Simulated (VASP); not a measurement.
# HfN (R3m) in VASP: further runs, part 2 of 2

VASP 6.6.1. Earlier steps stand in the parts before.

### Step 4. Single point, LDA

Contents of INCAR:

```
PREC = Accurate ; ENCUT = 520
EDIFF = 1E-6 ; ISMEAR = 0
SIGMA = 0.15 ; LREAL = F
LASPH = T ; NELM = 100
ALGO = Normal ; ISIF = 2
LWAVE = F ; LCHARG = T
LELF = T ; LVHAR = T
NBANDS = 14
```

Contents of KPOINTS:

```
regular mesh
0
Gamma
  16 16 16
```

Contents of POSCAR:

```
HfN
1.0
    0.0000000000      2.4548220000      2.4548220000
    2.4548220000      0.0000000000      2.4548220000
    2.4548220000      2.4548220000      0.0000000000
Hf N
1 1
Direct
    0.0000000000      0.0000000000      0.0000000000
    0.6970821874      0.7676392709      0.7676392709
```

Potentials or basis: VASP PAW LDA potentials, release 64 (Hf_pv, N).

On the command line:

```console
$ cat potpaw_LDA.64/Hf_pv/POTCAR potpaw_LDA.64/N/POTCAR > POTCAR
$ mpirun -np 1 vasp_std > vasp.out
```

OUTCAR:

```text
PREC = Accurate
   ENCUT = 520
   EDIFF = 1E-6
   ISMEAR = 0
   LREAL = F
   LASPH = T
   NELM = 100
   ISIF = 2

 ion  position               nearest neighbor table
   1  0.000  0.000  0.000-   2 1.98   2 2.18   2 2.18   2 2.18
   2  0.697  0.768  0.768-   1 1.98   1 2.18   1 2.18   1 2.18

  LATTYP: Found a face centered cubic cell.
 ALAT       =     4.9096440000

  Lattice vectors:

 A1 = (   0.0000000000,   2.4548220000,   2.4548220000)
 A2 = (   2.4548220000,   0.0000000000,   2.4548220000)
 A3 = (   2.4548220000,   2.4548220000,   0.0000000000)

Analysis of symmetry for initial positions (statically):
=====================================================================
 Subroutine PRICEL returns:
 Original cell was already a primitive cell.

 Routine SETGRP: Setting up the symmetry group for a
 face centered cubic supercell.

 Subroutine GETGRP returns: Found  6 space group operations
 (whereof  6 operations were pure point group operations)
 out of a pool of 48 trial point group operations.

The static configuration has the point symmetry C_3v.

Analysis of symmetry for dynamics (positions and initial velocities):
[... 167 lines left out ...]
 k-point     1 :       0.0000    0.0000    0.0000
  band No.  band energies     occupation
      1     -25.3978      2.00000
      2     -25.3427      2.00000
      3     -25.3427      2.00000
      4     -10.3451      2.00000
      5      -0.0661      2.00000
      6       0.2233      2.00000
      7       0.2233      2.00000
      8       4.9094      2.00000
      9       7.6569      0.00000
     10       7.6569      0.00000
     11      11.7161      0.00000
     12      11.7161      0.00000
     13      13.2221      0.00000
     14      16.9940      0.00000
[... 377 lines left out ...]
      1     -25.4693      2.00000
      2     -25.4161      2.00000
      3     -25.3670      2.00000
      4     -10.0221      2.00000
      5      -0.3414      2.00000
      6       0.1923      2.00000
      7       0.3741      2.00000
      8       6.1791      0.00000
      9       7.1852      0.00000
     10       7.7765      0.00000
     11      11.3396      0.00000
     12      12.1172      0.00000
     13      13.3295      0.00000
     14      16.1272      0.00000

 [... further k-points ...]
[... 5 lines left out ...]
  --------------------------------------------------------------------------------------
  -------------------------------------------------------------------------------------
  Total       -1.3400692     -1.3400692     -1.3400692     -1.0368474      1.0368474     -1.0368474
  in kB      -72.5684406    -72.5684406    -72.5684406    -56.1481420     56.1481420    -56.1481420
  external PRESSURE =     -72.5684406 kB  Pullay stress =       0.0000000 kB

 VOLUME and BASIS-vectors are now :
 -----------------------------------------------------------------------------
  energy-cutoff  :      520.00
  volume of cell :       29.59
      direct lattice vectors                 reciprocal lattice vectors
     0.000000000  2.454822000  2.454822000    -0.203680756  0.203680756  0.203680756
     2.454822000  0.000000000  2.454822000     0.203680756 -0.203680756  0.203680756
     2.454822000  2.454822000  0.000000000     0.203680756  0.203680756 -0.203680756

 POSITION                                       TOTAL-FORCE (eV/Angst)
 -----------------------------------------------------------------------------------
      0.00000      0.00000      0.00000         1.259297     -1.259297     -1.259297
      3.76884      3.59563      3.59563        -1.259297      1.259297      1.259297
 -----------------------------------------------------------------------------------
    total drift:                                0.000030     -0.000031     -0.000031

  FREE ENERGIE OF THE ION-ELECTRON SYSTEM (eV)
  ---------------------------------------------------
  free  energy   TOTEN  =       -22.8693885010 eV

  energy  without entropy=      -22.8614801052  energy(sigma->0) =      -22.86543430
```

OSZICAR:

```text
N       E                     dE             d eps       ncg     rms          rms(c)
DAV:   1     0.394329308393E+02    0.39433E+02   -0.76932E+03 11676   0.973E+02
DAV:   2    -0.242233400085E+02   -0.63656E+02   -0.59572E+02 15548   0.225E+02
DAV:   3    -0.265275521435E+02   -0.23042E+01   -0.22942E+01 13710   0.351E+01
DAV:   4    -0.265399324069E+02   -0.12380E-01   -0.12379E-01 13824   0.310E+00
DAV:   5    -0.265400650507E+02   -0.13264E-03   -0.13264E-03 13784   0.283E-01    0.565E+01
DAV:   6    -0.230950869997E+02    0.34450E+01   -0.13443E+01 11886   0.251E+01    0.409E+01
DAV:   7    -0.229116815772E+02    0.18341E+00   -0.77440E-01 12186   0.667E+00    0.255E+01
DAV:   8    -0.228765331290E+02    0.35148E-01   -0.12282E-01 14004   0.304E+00    0.629E+00
DAV:   9    -0.228695819828E+02    0.69511E-02   -0.18197E-02 13092   0.104E+00    0.163E+00
DAV:  10    -0.228694338351E+02    0.14815E-03   -0.12436E-03 14598   0.305E-01    0.280E-01
DAV:  11    -0.228693884295E+02    0.45406E-04   -0.14940E-04 13434   0.106E-01    0.404E-02
DAV:  12    -0.228693885697E+02   -0.14024E-06   -0.10616E-05 15408   0.255E-02    0.188E-02
DAV:  13    -0.228693885010E+02    0.68696E-07   -0.19824E-07  7920   0.419E-03
   1 F= -.22869389E+02 E0= -.22865434E+02  d E =-.790840E-02
```

It took 2.4 min on 1 thread of Intel Xeon Platinum 8259CL at 2.50GHz (Skylake/Cascade Lake), shared host; peak memory 0.29 GiB.

What came out:

- Free energy: -22.8694 eV
- Pressure: -7.3 GPa
- Largest force: 2.181 eV/Å
- Band gap on the k mesh: zero (an odd number of electrons rules out a gap without spin polarisation)

Forces in eV/Å, atoms in the order of the input:
```
Hf   1.259 -1.259 -1.259
N   -1.259  1.259  1.259
```

Caveat: the cell differs from its parent crystal (all N atoms moved +0.150 Å, as atom 2 towards its neighbour atom 1 (Hf) at 2.126 Å); the cell stands under tension; spin-orbit coupling is left out, which moves the levels of the heavy elements; an odd number of electrons without spin polarisation forces a metal; a magnetic or distorted state may lie lower.

### Step 5. Single point, LDA

Contents of INCAR:

```
PREC     = Accurate       # precision mode
ENCUT    = 520            # plane-wave cutoff, eV
EDIFF    = 1E-6           # SCF threshold, eV
ISMEAR   = 0              # smearing method
SIGMA    = 0.15           # smearing width, eV
LREAL    = F              # projectors in reciprocal space
LASPH    = T              # aspherical terms in the spheres
NELM     = 100            # most SCF steps
ALGO     = Normal         # electronic algorithm
ISIF     = 2              # what is computed and relaxed
LWAVE    = F              # write WAVECAR
LCHARG   = F              # write CHGCAR
NBANDS   = 14             # bands
```

KPOINTS is that of step 4.

Changes to POSCAR since step 4:

```diff
@@ -9,2 +9,2 @@
     0.0000000000      0.0000000000      0.0000000000
-    0.6970821874      0.7676392709      0.7676392709
+    0.7764589063      0.7411803646      0.7411803646
```

Potentials or basis: VASP PAW LDA potentials, release 64 (Hf_pv, N).

On the command line:

```console
$ cat potpaw_LDA.64/Hf_pv/POTCAR potpaw_LDA.64/N/POTCAR > POTCAR
$ mpirun -np 1 vasp_std > vasp.out
```

OUTCAR:

```text
PREC = Accurate
   ENCUT = 520
   EDIFF = 1E-6
   ISMEAR = 0
   LREAL = F
   LASPH = T
   NELM = 100
   ISIF = 2

 ion  position               nearest neighbor table
   1  0.000  0.000  0.000-   2 2.10   2 2.10   2 2.10   2 2.20
   2  0.776  0.741  0.741-   1 2.10   1 2.10   1 2.10   1 2.20

  LATTYP: Found a face centered cubic cell.
 ALAT       =     4.9096440000

  Lattice vectors:

[... 592 lines left out ...]
     14      15.8158      0.00000

 [... further k-points ...]

------------------------ aborting loop because EDIFF is reached ----------------------------------------

  FORCE on cell =-STRESS in cart. coord.  units (eV):
  Direction    XX          YY          ZZ          XY          YZ          ZX
  --------------------------------------------------------------------------------------
  -------------------------------------------------------------------------------------
  Total       -1.7407389     -1.7407389     -1.7407389      0.3394591     -0.3394591      0.3394591
  in kB      -94.2658119    -94.2658119    -94.2658119     18.3826436    -18.3826436     18.3826436
  external PRESSURE =     -94.2658119 kB  Pullay stress =       0.0000000 kB

 VOLUME and BASIS-vectors are now :
 -----------------------------------------------------------------------------
  energy-cutoff  :      520.00
  volume of cell :       29.59
      direct lattice vectors                 reciprocal lattice vectors
     0.000000000  2.454822000  2.454822000    -0.203680756  0.203680756  0.203680756
     2.454822000  0.000000000  2.454822000     0.203680756 -0.203680756  0.203680756
     2.454822000  2.454822000  0.000000000     0.203680756  0.203680756 -0.203680756

 POSITION                                       TOTAL-FORCE (eV/Angst)
 -----------------------------------------------------------------------------------
      0.00000      0.00000      0.00000        -0.435079      0.435079      0.435079
      3.63893      3.72553      3.72553         0.435079     -0.435079     -0.435079
 -----------------------------------------------------------------------------------
    total drift:                               -0.000003      0.000003      0.000003

  FREE ENERGIE OF THE ION-ELECTRON SYSTEM (eV)
  ---------------------------------------------------
  free  energy   TOTEN  =       -22.9901009071 eV

  energy  without entropy=      -22.9827269946  energy(sigma->0) =      -22.98641395
```

Run time: 2.4 min. Hardware: 1 thread of Intel Xeon Platinum 8259CL at 2.50GHz (Skylake/Cascade Lake), shared host; peak memory 0.29 GiB.

What came out:

- Free energy: -22.9901 eV
- Pressure: -9.4 GPa
- Largest force: 0.754 eV/Å
- Band gap on the k mesh: zero (an odd number of electrons rules out a gap without spin polarisation)

Forces in eV/Å, atoms in the order of the input:
```
Hf  -0.435  0.435  0.435
N    0.435 -0.435 -0.435
```

Levels at points of the mesh, in eV from the Fermi level:
```tsv
k point	band 5	band 6	band 7	band 8	band 9	band 10
(0.00, 0.00, 0.00)	-5.51	-5.51	-5.30	-0.63	2.12	2.12
(0.50, 0.00, 0.00)	-5.66	-5.04	-5.04	1.95	2.69	2.69
(0.00, 0.50, 0.00)	-5.67	-4.88	-4.70	1.41	2.33	2.89
(0.50, 0.50, 0.00)	-6.90	-3.61	-3.54	-1.09	2.13	3.91
```

Caveat: the cell differs from its parent crystal (all N atoms moved -0.075 Å, as atom 2 towards its neighbour atom 1 (Hf) at 2.126 Å); the cell stands under tension; spin-orbit coupling is left out, which moves the levels of the heavy elements; an odd number of electrons without spin polarisation forces a metal; a magnetic or distorted state may lie lower.

### Step 6. Overview

```csv
cell,gap on the mesh (eV),pressure (GPa),largest force (eV/Å)
"as given, atomic positions A",none,-8.0,1.33
"as given, atomic positions B",none,-9.3,0.96
"as given, atomic positions C",none,-7.3,2.18
"as given, atomic positions D",none,-9.4,0.75
```

Alike in all rows: task single point; level LDA; potentials or basis VASP PAW LDA potentials, release 64 (Hf_pv, N); no spin polarisation; k mesh 16 × 16 × 16; cutoff (eV) 520; smearing gaussian 0.15 eV.

Caveats: the cell stands under tension; spin-orbit coupling is left out, which moves the levels of the heavy elements; an odd number of electrons without spin polarisation forces a metal; a magnetic or distorted state may lie lower.

Absolute energies hang on the potentials; compare differences alone.
